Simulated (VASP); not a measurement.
**Si: single point with PBE**

Si:

```xyz
4
Lattice="4.6746 0.0000 0.0000 0.0000 4.6746 0.0000 0.0000 0.0000 4.6746" Properties=species:S:1:pos:R:3 pbc="T T T"
Si    2.3373    0.0000    0.0000
Si    0.0000    2.3373    0.0000
Si    0.0000    0.0000    2.3373
Si    0.0000    0.0000    0.0000
```

The cell was generated, and may not be a known phase.

```json
{"Program": "VASP 6.6.1", "Task": "single point", "Functional": "PBE", "Potentials or basis": "VASP PAW PBE potentials, release 64 (Si)", "Cutoff": "500 eV", "k mesh": "4 × 4 × 4", "Occupations": "gaussian, width 0.1 eV", "Spin": "no spin polarisation"}
```

```
Pressure               : 0.0 GPa
Band gap on the k mesh : zero (bands 8 and 9 overlap by 3.08 eV)
```

Levels at points of the mesh, in eV from the Fermi level:
| k point | band 4 | band 5 | band 6 | band 7 | band 8 | band 9 | band 10 | band 11 | band 12 | band 13 |
| --- | --- | --- | --- | --- | --- | --- | --- | --- | --- | --- |
| (0.00, 0.00, 0.00) | -4.90 | -4.90 | -4.90 | -2.17 | 1.99 | 1.99 | 1.99 | 2.30 | 2.30 | 2.30 |
| (0.50, 0.00, 0.00) | -4.55 | -4.55 | -3.11 | -0.31 | -0.31 | 0.48 | 0.56 | 2.30 | 2.30 | 3.14 |
| (0.50, 0.50, 0.00) | -4.18 | -3.97 | -2.97 | -0.08 | -0.08 | 0.75 | 0.75 | 1.60 | 3.51 | 3.51 |
| (0.50, 0.50, 0.50) | -7.94 | -2.70 | -2.70 | -2.70 | 1.74 | 1.74 | 2.86 | 3.80 | 3.80 | 3.80 |

It took 12 s on 1 thread of Intel(R) Xeon(R) Processor (Emerald Rapids), on a shared host, peak memory 0.19 GiB.
